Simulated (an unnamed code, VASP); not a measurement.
# GdO4: VASP beside the unnamed code

```
Gd O
1.0
    -2.71660    2.71660    2.71660
     2.71660   -2.71660    2.71660
     2.71660    2.71660   -2.71660
Gd O
1 4
Direct
  0.00000 0.00000 0.00000
  0.34960 0.34960 0.34960
  0.65040 0.00000 0.00000
  0.00000 0.00000 0.65040
  0.00000 0.65040 0.00000
```

Change from the starting cell: species swapped into the GeF4 type (I-43m, No. 217).

Alike in both runs: task single point; functional PBE; k mesh 4 × 4 × 4; occupations gaussian, width 0.1 eV; collinear spin.

```csv
,VASP,unnamed code
version,VASP 6.6.1,unnamed code
potentials or method,"VASP PAW PBE potentials, release 64 (Gd, O)","scalar-relativistic, plane waves, PAW"
plane-wave cutoff (eV),520,420
valence electrons in the cell,42,42
```

VASP gave:

* gap on the k mesh at the Fermi level (eV): none
* rms of the force components (eV/Å): 5.276
* net moment per atom (μB): 0.00
* size of the moment on the site where the two differ most (μB): 0.18

**Question.** Which values does the unnamed code return?

**Answer.** gap on the k mesh at the Fermi level (eV): none; rms of the force components (eV/Å): 4.784; net moment per atom (μB): 1.60; size of the moment on the site where the two differ most (μB): 5.32.

The net moments are unlike, so the other rows may belong to different states. Site moments also hang on the region over which each program counts them. Atom by atom the forces differ by 0.492 eV/Å (rms over components). A gap of «none» marks a metal or a gap that the smearing closes.

The k mesh is coarse, so the values compare programs but aren't converged. Spin-orbit coupling is off throughout.

Time and hardware:

|  | VASP | unnamed code |
| --- | --- | --- |
| wall time | not given | 8.9 s |
| run on | 1 core | 1 thread |
| processor | Intel Xeon Platinum 8375C (Ice Lake) | Arm Neoverse V1 |
| launch command | `mpirun -np 1 vasp_std > vasp.out` | `dft run input.yaml --threads 1 --pin off --max-ram 2560MiB --backend cpu --events-out ev --progress --plain --runs-dir out` |

Each time is that of a single run on a shared host, so it is rough. A run may also have computed things that aren't shown. The unnamed code was a development build.
